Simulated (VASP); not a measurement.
# Y3As2 (an interface model) in VASP: single point with PBE+D3(BJ)

Aim: the single point of Y3As2 (an interface model) with PBE+D3(BJ).

All numbers are computed with VASP 6.6.1; they aren't measurements. Logs are shortened: lines on timing, memory, paths and dates and some standing lists are left out, and cuts for length are marked.

## (1) The cell of the first run

The cell holds layers of an interface, 5 atoms: a = 3.571 Å, b = 3.571 Å, c = 23.918 Å, α = 90.00°, β = 90.00°, γ = 120.00°.

## (2) Single point, PBE+D3(BJ)

File INCAR:

```
PREC = Accurate
ENCUT = 400
EDIFF = 1E-6
ISMEAR = 1
SIGMA = 0.1
LREAL = False
LASPH = True
NELM = 120
ALGO = Normal
ISIF = 2
LWAVE = False
LCHARG = False
LDIPOL = True
IDIPOL = 3
DIPOL = 0.5 0.5 0.505
GGA = PE
IVDW = 12
NBANDS = 30
GGA_COMPAT = False
NELMDL = -8
```

File KPOINTS:

```
Automatic mesh
0
Gamma
  12 12 1
```

File POSCAR:

```
Y3As2
1.0
    3.5708955110      0.0000000000      0.0000000000
   -1.7854477555      3.0924862268      0.0000000000
    0.0000000000      0.0000000000     23.9178377607
Y As
3 2
Direct
    0.6666666667      0.3333333333      0.2926685961
    0.3333333333      0.6666666667      0.4078955936
    0.6666666667      0.3333333333      0.5282232386
    0.3333333333      0.6666666667      0.6168170550
    0.6666666667      0.3333333333      0.6774844917
```

Potentials or basis: VASP PAW PBE potentials, release 64 (Y_sv, As).

Launch:

```sh
cat potpaw_PBE.64/Y_sv/POTCAR potpaw_PBE.64/As/POTCAR > POTCAR
mpirun -np 1 vasp_std > vasp.out
```

OUTCAR:

```text
PREC = Accurate
   ENCUT = 400
   EDIFF = 1E-6
   ISMEAR = 1
   LREAL = False
   LASPH = True
   NELM = 120
   ISIF = 2
   GGA = PE
   IVDW = 12
   NELMDL = -8
 IVDW          = 12

 ion  position               nearest neighbor table
   1  0.667  0.333  0.293-   2 3.44   2 3.44   2 3.44
   2  0.333  0.667  0.408-   1 3.44   1 3.44   1 3.44   3 3.54   3 3.54   3 3.54
   3  0.667  0.333  0.528-   4 2.96   4 2.96   4 2.96   2 3.54   2 3.54   2 3.54   5 3.57
   4  0.333  0.667  0.617-   5 2.52   5 2.52   5 2.52   3 2.96   3 2.96   3 2.96
   5  0.667  0.333  0.677-   4 2.52   4 2.52   4 2.52   3 3.57

  LATTYP: Found a hexagonal cell.
 ALAT       =     3.5708955110
 C/A-ratio  =     6.6979942950

  Lattice vectors:

 A1 = (   3.5708955110,   0.0000000000,   0.0000000000)
 A2 = (  -1.7854477555,   3.0924862268,   0.0000000000)
 A3 = (   0.0000000000,   0.0000000000,  23.9178377607)

Analysis of symmetry for initial positions (statically):
=====================================================================
 Subroutine PRICEL returns:
 Original cell was already a primitive cell.

 Routine SETGRP: Setting up the symmetry group for a
 hexagonal supercell.

 Subroutine GETGRP returns: Found  6 space group operations
 (whereof  6 operations were pure point group operations)
 out of a pool of 24 trial point group operations.

The static configuration has the point symmetry C_3v.

Analysis of symmetry for dynamics (positions and initial velocities):
=====================================================================
 Subroutine PRICEL returns:
 Original cell was already a primitive cell.

 Routine SETGRP: Setting up the symmetry group for a
 hexagonal supercell.

 Subroutine GETGRP returns: Found  6 space group operations
 (whereof  6 operations were pure point group operations)
 out of a pool of 24 trial point group operations.

The dynamic configuration has the point symmetry C_3v.

 Subroutine INISYM returns: Found  6 space group operations
 (whereof  6 operations are pure point group operations),
 and found     1 'primitive' translations

----------------------------------------------------------------------------------------

                                     Primitive cell

  volume of cell :     264.1234

  direct lattice vectors                    reciprocal lattice vectors
     3.570895511  0.000000000  0.000000000     0.280041798  0.161682208  0.000000000
    -1.785447755  3.092486227  0.000000000     0.000000000  0.323364415  0.000000000
     0.000000000  0.000000000 23.917837761     0.000000000  0.000000000  0.041809799

  length of vectors
     3.570895511  3.570895511 23.917837761     0.323364415  0.323364415  0.041809799

  position of ions in fractional coordinates (direct lattice)
     0.666666667  0.333333333  0.292668596
     0.333333333  0.666666667  0.407895594
     0.666666667  0.333333333  0.528223239
     0.333333333  0.666666667  0.616817055
     0.666666667  0.333333333  0.677484492

  ion indices of the primitive-cell ions
   primitive index   ion index
                 1           1
                 2           2
                 3           3
                 4           4
                 5           5

----------------------------------------------------------------------------------------

 KPOINTS: Automatic mesh

Automatic generation of k-mesh.
 Grid dimensions read from file:
 generate k-points for:   12   12    1

 Generating k-lattice:

  Cartesian coordinates                     Fractional coordinates (reciprocal lattice)
     0.023336817  0.013473517  0.000000000     0.083333333  0.000000000  0.000000000
     0.000000000  0.026947035  0.000000000     0.000000000  0.083333333  0.000000000
     0.000000000  0.000000000  0.041809799     0.000000000  0.000000000  1.000000000

  Length of vectors
     0.026947035  0.026947035  0.041809799

  Shift w.r.t. Gamma in fractional coordinates (k-lattice)
     0.000000000  0.000000000  0.000000000

 Subroutine IBZKPT returns following result:
 ===========================================

 Found     19 irreducible k-points:

 Following reciprocal coordinates:
            Coordinates               Weight
  0.000000  0.000000  0.000000      1.000000
  0.083333  0.000000  0.000000      6.000000
  0.166667  0.000000  0.000000      6.000000
  0.250000  0.000000  0.000000      6.000000
  0.333333  0.000000  0.000000      6.000000
  0.416667  0.000000  0.000000      6.000000
[... 11 lines left out ...]
  0.333333  0.250000  0.000000     12.000000
  0.333333  0.333333  0.000000      2.000000
   k-points           NKPTS =     19   k-points in BZ     NKDIM =     19   number of bands    NBANDS=     30
   number of dos      NEDOS =    301   number of ions     NIONS =      5
   total plane-waves  NPLWV =  92160
   dimension x,y,z NGX =    24 NGY =   24 NGZ =  160
   dimension x,y,z NGXF=    48 NGYF=   48 NGZF=  320
   ions per type =               3   2
   NGX,Y,Z   is equivalent  to a cutoff of  11.17, 11.17, 11.12 a.u.
   NGXF,Y,Z  is equivalent  to a cutoff of  22.35, 22.35, 22.24 a.u.
 SYSTEM =  unknown system
   PREC   = accura    normal or accurate (medium, high low for compatibility)
   ISTART =      0    job   : 0-new  1-cont  2-samecut
   ICHARG =      2    charge: 1-file 2-atom 10-const
   ISPIN  =      1    spin polarized calculation?
   LNONCOLLINEAR =      F non collinear calculations
   LSORBIT =      F    spin-orbit coupling
   LASPH  =      T    aspherical Exc in radial PAW
   ENCUT  =  400.0 eV  29.40 Ry    5.42 a.u.   5.82  5.82 39.00*2*pi/ulx,y,z
   NELM   =    120;   NELMIN=  2; NELMDL= -8     # of ELM steps
   EDIFF  = 0.1E-05   stopping-criterion for ELM
   LREAL  =      F    real-space projection
   EDIFFG = 0.1E-04   stopping-criterion for IOM
   NSW    =      0    number of steps for IOM
   IBRION =     -1    ionic relax: 0-MD 1-quasi-New 2-CG
   NFREE  =      0    steps in history (QN), initial steepest desc. (CG)
   ISIF   =      2    stress and relaxation
   ISYM   =      2    0-nonsym 1-usesym 2-fastsym
   POTIM  = 0.5000    time-step for ionic-motion
   TEBEG  =    0.0;   TEEND  =   0.0 temperature during run
   PSTRESS=    0.0 pullay stress
   NELECT =      43.0000    total number of electrons
   NUPDOWN=      -1.0000    fix difference up-down
   EMIN   =  10.00;   EMAX   =-10.00  energy-range for DOS
   EFERMI =   0.00;   METHOD = LEGACY
   ISMEAR =     1;   SIGMA  =   0.10  broadening in eV -4-tet -1-fermi 0-gaus
   EFERMI_NEDOS =   21; number of points for ismear=-14 and -15
   IALGO  =     38    algorithm
   IMIX   =      4    mixing-type and parameters
     AMIX     =   0.40;   BMIX     =  1.00
     AMIX_MAG =   1.60;   BMIX_MAG =  1.00
  volume/ion in A,a.u.               =      52.82       356.48
  Fermi-wavevector in a.u.,A,eV,Ry     =   0.893913  1.689251 10.872156  0.799081
  Thomas-Fermi vector in A             =   2.016051
   LORBIT       =      0    0 simple, 1 ext, 2 COOP (PROOUT), +10 PAW based schemes
   GGA     = PE    functional components
   LHFCALC =     F    Hartree Fock is set to
   AEXX    =    0.0000 exact exchange contribution
   IVDW    =    12    specifies the selected vdW correction
   LEPSILON=     F    determine dielectric tensor
   LRPA    =     F    only Hartree local field effects (RPA)
 non-spin polarized calculation
 Methfessel and Paxton  Order N= 1 SIGMA  =   0.10
  energy-cutoff  :      400.00
  volume of cell :      264.12
 maximum number of plane-waves:      4822
 NGX is ok and might be reduce to    24
   NGX = 11   NGY = 11   NGZ = 79

 dipolmoment           0.000000      0.000000     -0.073537 electrons x Angstroem

 number of electron      42.9999996 magnetization

 dipolmoment           0.000000      0.000000      0.035041 electrons x Angstroem

 Free energy of the ion-electron system (eV)
  ---------------------------------------------------
  ext. energy  EPLUGINS =         0.00000000
  ---------------------------------------------------
  free energy    TOTEN  =       -28.34002657 eV

  energy without entropy =      -28.33940565  energy(sigma->0) =      -28.33981960

 E-fermi :   0.4662     XC(G=0):  -5.6005

 val. band max:        0.4306085945   @ k =   0.3333   0.3333   0.0000
 cond. band min:       0.4780627158   @ k =   0.2500   0.0000   0.0000
 fundamental gap:      0.0474541214
 Fermi energy:         0.4662305227

 k-point     1 :       0.0000    0.0000    0.0000
  band No.  band energies     occupation
      1     -42.4629      2.00000
      2     -42.2892      2.00000
      3     -41.8370      2.00000
      4     -22.5745      2.00000
      5     -22.4455      2.00000
      6     -22.2040      2.00000
[... 22 lines left out ...]
     29       2.5755      0.00000
     30       2.5755      0.00000

 k-point     2 :       0.0833    0.0000    0.0000
  band No.  band energies     occupation
      1     -42.4599      2.00000
      2     -42.2860      2.00000
      3     -41.8341      2.00000
      4     -22.5665      2.00000
      5     -22.4403      2.00000
      6     -22.2365      2.00000
[... 22 lines left out ...]
     29       2.4487     -0.00000
     30       2.6802      0.00000

 k-point     3 :       0.1667    0.0000    0.0000
  band No.  band energies     occupation
      1     -42.4515      2.00000
      2     -42.2774      2.00000
      3     -41.8261      2.00000
      4     -22.5456      2.00000
      5     -22.4261      2.00000
      6     -22.3222      2.00000
[... 22 lines left out ...]
     29       2.5783      0.00000
     30       2.9022      0.00000

 k-point     4 :       0.2500    0.0000    0.0000
  band No.  band energies     occupation
      1     -42.4400      2.00000
      2     -42.2655      2.00000
      3     -41.8152      2.00000
      4     -22.5208      2.00000
      5     -22.4418      2.00000
      6     -22.3976      2.00000
[... 451 lines left out ...]
     29       2.7372      0.00000
     30       3.3390      0.00000

 k-point    18 :       0.3333    0.2500    0.0000
  band No.  band energies     occupation
      1     -42.4128      2.00000
      2     -42.2374      2.00000
      3     -41.7892      2.00000
      4     -22.5818      2.00000
      5     -22.4666      2.00000
      6     -22.4555      2.00000
[... 22 lines left out ...]
     29       2.7993      0.00000
     30       3.4418      0.00000

 k-point    19 :       0.3333    0.3333    0.0000
  band No.  band energies     occupation
      1     -42.4113      2.00000
      2     -42.2358      2.00000
      3     -41.7878      2.00000
      4     -22.5344      2.00000
      5     -22.5179      2.00000
      6     -22.4593      2.00000
[... 22 lines left out ...]
     29       2.7617      0.00000
     30       3.4684      0.00000

------------------------ aborting loop because EDIFF is reached ----------------------------------------

 vacuum level on the upper side and lower side of the slab       (xc-potential included)         0.065        -0.539

 Edisp (eV)   -1.57336

 E8    (eV) :    -0.7869

  FORCE on cell =-STRESS in cart. coord.  units (eV):
  Direction    XX          YY          ZZ          XY          YZ          ZX
  --------------------------------------------------------------------------------------
  -------------------------------------------------------------------------------------
  Total       0.28944     0.28944    -0.02567     0.00000     0.00000     0.00000
  in kB       1.75576     1.75576    -0.15571     0.00000     0.00000     0.00000
  external pressure =        1.12 kB  Pullay stress =        0.00 kB

 VOLUME and BASIS-vectors are now :
 -----------------------------------------------------------------------------
  energy-cutoff  :      400.00
  volume of cell :      264.12
      direct lattice vectors                 reciprocal lattice vectors
     3.570895511  0.000000000  0.000000000     0.280041798  0.161682208  0.000000000
    -1.785447755  3.092486227  0.000000000     0.000000000  0.323364415  0.000000000
     0.000000000  0.000000000 23.917837761     0.000000000  0.000000000  0.041809799

 POSITION                                       TOTAL-FORCE (eV/Angst)
 -----------------------------------------------------------------------------------
      1.78545      1.03083      7.00000        -0.000000      0.000000      0.005566
     -0.00000      2.06166      9.75598        -0.000000      0.000000      0.002076
      1.78545      1.03083     12.63396         0.000000     -0.000000     -0.006657
     -0.00000      2.06166     14.75293         0.000000     -0.000000     -0.041633
      1.78545      1.03083     16.20396         0.000000     -0.000000      0.040648
 -----------------------------------------------------------------------------------
    total drift:                               -0.000000      0.000000      0.000231

  FREE ENERGIE OF THE ION-ELECTRON SYSTEM (eV)
  ---------------------------------------------------
  free  energy   TOTEN  =       -29.9133911993 eV

  energy  without entropy=      -29.9127702809  energy(sigma->0) =      -29.91318423

 vacuum level on the upper side and lower side of the slab         4.054         3.429
```

It took 5.7 min on 1 thread of Intel Xeon 8481C, shared host; peak memory 0.36 GiB.

What came out:

```yaml
Free_energy: -29.9134 eV
Largest_force: 0.042 eV/Å
Band_gap_on_the_k_mesh: zero (an odd number of electrons rules out a gap without spin polarisation)
Dispersion_energy_per_atom: -0.315 eV
```

Forces in eV/Å, atoms in the order of the input:
```
Y    0.000  0.000  0.006
Y    0.000  0.000  0.002
Y    0.000  0.000 -0.007
As   0.000  0.000 -0.042
As   0.000  0.000  0.041
```

Levels at points of the mesh, in eV from the Fermi level:
```csv
k point,band 20,band 21,band 22,band 23,band 24,band 25
"(0.00, 0.00, 0.00)",-1.01,0.16,0.55,0.98,1.08,1.08
"(0.50, 0.00, 0.00)",-1.27,-0.61,-0.22,0.19,0.65,1.34
```

The gap in the log of VASP goes by the Fermi energy; the results here count the filled bands.